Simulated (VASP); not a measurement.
A run of VASP 6.6.1:

INCAR

```
SYSTEM = Cd24Se23
  PREC = Accurate
  ENCUT = 520
  EDIFF = 1E-6
  ISMEAR = -1
  SIGMA = 0.01
  LREAL = Auto
  LASPH = .TRUE.
  NELM = 80
  ALGO = Normal
  ISIF = 2
  LWAVE = .FALSE.
  LCHARG = .TRUE.
  GGA = PE
  LELF = .TRUE.
  LVHAR = .TRUE.
  NBANDS = 242
  NELECT = 424.0
  LUSENCCL = .FALSE.
```

KPOINTS

```
Automatic mesh
0
G
  2 3 2
  0 0 0
```

POSCAR

```
Cd24Se23
1.0
   12.9000000000      0.0000000000      0.0000000000
   -4.3000000000      7.4478184726      0.0000000000
    0.0000000000      0.0000000000     14.0400000000
Cd Se
24 23
Direct
    0.1107846577      0.3337070956     -0.0385544247
    0.1096265263      0.3328086413      0.5077160185
    0.1054144624      0.8287147246     -0.0024071767
    0.1126461985      0.8333999972      0.5063858807
    0.4483176253      0.3386101755     -0.0023239953
    0.4465356879      0.3333686443      0.5035326427
    0.4498381144      0.8353453182      0.0003081183
    0.4452261933      0.8363426931      0.5025872697
    0.7756679821      0.3371832205     -0.0017059641
    0.7717433590      0.3275277498      0.5045598572
    0.7758069398      0.8258257395     -0.0015535564
    0.7769776737      0.8354587294      0.5060858792
    0.2414732054      0.1363888212      0.2634846634
    0.2236859017      0.1661281315      0.7516296342
    0.2463395109      0.7280523257      0.2613752048
    0.2250645295      0.6705095152      0.7527032788
    0.5589599609      0.1746936980      0.2474026891
    0.5544668638      0.1660800412      0.7516629711
    0.5603896916      0.6660406553      0.2583262792
    0.5548041790      0.6665848399      0.7480575549
    0.8419199546      0.1296956210      0.2634894656
    0.8860006703      0.1655643607      0.7544038411
    0.8877032738      0.6655215830      0.2668352589
    0.8878122143      0.6647533624      0.7467912845
    0.1102931789      0.3334716997      0.6944916077
    0.1033930690      0.8252238949      0.1869552243
    0.1120342931      0.8332988457      0.6924197087
    0.4452833038      0.3401820396      0.1859712125
    0.4442083449      0.3327569989      0.6898737547
    0.4527868107      0.8351511341      0.1879809456
    0.4444980138      0.8344941814      0.6890715610
    0.7827081619      0.3446210678      0.1868224640
    0.7760336998      0.3303106082      0.6907825806
    0.7803602968      0.8253361928      0.1871282006
    0.7781326720      0.8352434011      0.6920713083
    0.2209977948      0.1678786403      0.4428916094
    0.2245043372      0.1632699442      0.9417835188
    0.2208629169      0.6631447548      0.4408170415
    0.2263621949      0.6747940540      0.9427737884
    0.5535057664      0.1655662930      0.4351031905
    0.5546255721      0.1660648488      0.9392700706
    0.5557621908      0.6674262456      0.4430034051
    0.5561391530      0.6675043813      0.9363202911
    0.8893767861      0.1687623335      0.4420297043
    0.8835140290      0.1624618033      0.9439415263
    0.8885570175      0.6660232495      0.4497489592
    0.8877439094      0.6653743695      0.9354556521
```

Potentials or basis: VASP PAW PBE potentials, release 64 (Cd, Se).

Launch:

```bash
$ cat potpaw_PBE.64/Cd/POTCAR potpaw_PBE.64/Se/POTCAR > POTCAR
$ mpirun -np 1 vasp_std > vasp.out
```

Hardware: 1 × NVIDIA H100 80GB with 1 thread of AMD EPYC 7R13 Processor (Zen 3), with other jobs on the host.

Task: Estimate the wall time of this run.

Result: Wall time 6.5 min on 1 × NVIDIA H100 80GB with 1 thread of AMD EPYC 7R13 Processor (Zen 3) (shared host), peak memory 2.9 GiB. Counts: scf iterations 19, k points 8.
